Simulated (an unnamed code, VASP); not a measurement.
## Te2Mo in VASP and in the unnamed code

File INCAR:

```
SYSTEM = Te2Mo
ALGO = Normal ; EDIFF = 1E-6
ENCUT = 520 ; GGA = PE
ISIF = 2 ; ISMEAR = -1
LASPH = .TRUE. ; LCHARG = .FALSE.
LREAL = .FALSE. ; LWAVE = .FALSE.
NBANDS = 35 ; NELM = 80
PREC = Accurate ; SIGMA = 0.1
```

KPOINTS

```
k-points
0
G
  11 11 3
  0 0 0
```

POSCAR

```
Te2Mo
1.0
    1.7526120000      3.0356110000      0.0000000000
   -1.7526120000      3.0356110000      0.0000000000
    0.0000000000      0.0000000000     13.7522450000
Te Mo
4 2
Direct
    0.3333000000      0.3334000000      0.6250000000
    0.6666000000      0.6667000000      0.1250000000
    0.3333000000      0.3334000000      0.8750000000
    0.6667000000      0.6667000000      0.3750000000
    0.3333000000      0.3334000000      0.2500000000
    0.6666000000      0.6667000000      0.7500000000
```

Input for the unnamed code:

```yaml
crystal:
  lattice:
    - [1.752612, 3.035611, 0.0]
    - [-1.752612, 3.035611, 0.0]
    - [0.0, 0.0, 13.752245]
  atoms:
    - { symbol: Te, position: [0.3333, 0.3334, 0.625] }
    - { symbol: Te, position: [0.6666, 0.6667, 0.125] }
    - { symbol: Te, position: [0.3333, 0.3334, 0.875] }
    - { symbol: Te, position: [0.6667, 0.6667, 0.375] }
    - { symbol: Mo, position: [0.3333, 0.3334, 0.25] }
    - { symbol: Mo, position: [0.6666, 0.6667, 0.75] }
  symmetry: { tolerance: 0.0003 }
kpoints:
  mp_grid: { grid: [11, 11, 3], shift: [0, 0, 0] }
  band_path:
    path:
      - [0.0, 0.0, 0.0]
      - [0.49999996, -1.7e-07, 0.0]
      - [0.6666665, 0.33333308, 0.0]
      - [0.0, 0.0, 0.0]
      - [0.0, 0.0, 0.5]
      - [0.49999996, -1.7e-07, 0.5]
      - [0.6666665, 0.33333308, 0.5]
      - [0.0, 0.0, 0.5]
      - [0.49999996, -1.7e-07, 0.5]
      - [0.49999996, -1.7e-07, 0.0]
      - [0.6666665, 0.33333308, 0.5]
    npoints: 6
magnetization:
  spin_polarized: false
scf:
  occupations: { method: fermi_dirac }
  lower_state_search: "off"
  max_iter: 200
hamiltonian:
  pseudopotentials: { kind: paw }
  xc: pbe
basis:
  ecutwfc: 420
  fft_grid_basis: typed
output:
  forces: true
  stress: true
  eigenvalues: true
  bader: true
  populations: true
  elf: true
  write_potential: true
  volumetric_format: npy
  dos:
    e_range: [-12, 8]
    de: 0.05
    projected: { site_lists: { Mo: [Mo], Te: [Te] } }
checkpoint:
  read: saved_state
```

Alike in both runs: task single point; functional PBE; k mesh 11 × 11 × 3; no spin polarisation.

|  | VASP | unnamed code |
| --- | --- | --- |
| version | VASP 6.6.1 | unnamed code |
| potentials or method | VASP PAW PBE potentials, release 64 (Te, Mo_sv) | PAW plane waves |
| plane-wave cutoff (eV) | 520 | 420 |
| occupations | fermi-dirac, width 0.1 eV | fermi-dirac |
| valence electrons in the cell | 52 | 92 |

```tsv
	VASP	unnamed code	unnamed code less VASP
pressure (GPa)	9.6	9.6	0.00
traceless stress, the component that is largest in VASP (GPa)	4.20	4.12	-0.079
rms of the force components (eV/Å)	0.750	0.740	-0.0097
```

Atom by atom the forces differ by 0.010 eV/Å (rms over components). VASP's potentials hold 52 valence electrons a cell and the unnamed code's 92, so a difference there can come from the potentials and not from the codes. The unnamed code's warnings: structure snapped to symmetry.

Neither program's run includes spin-orbit coupling.
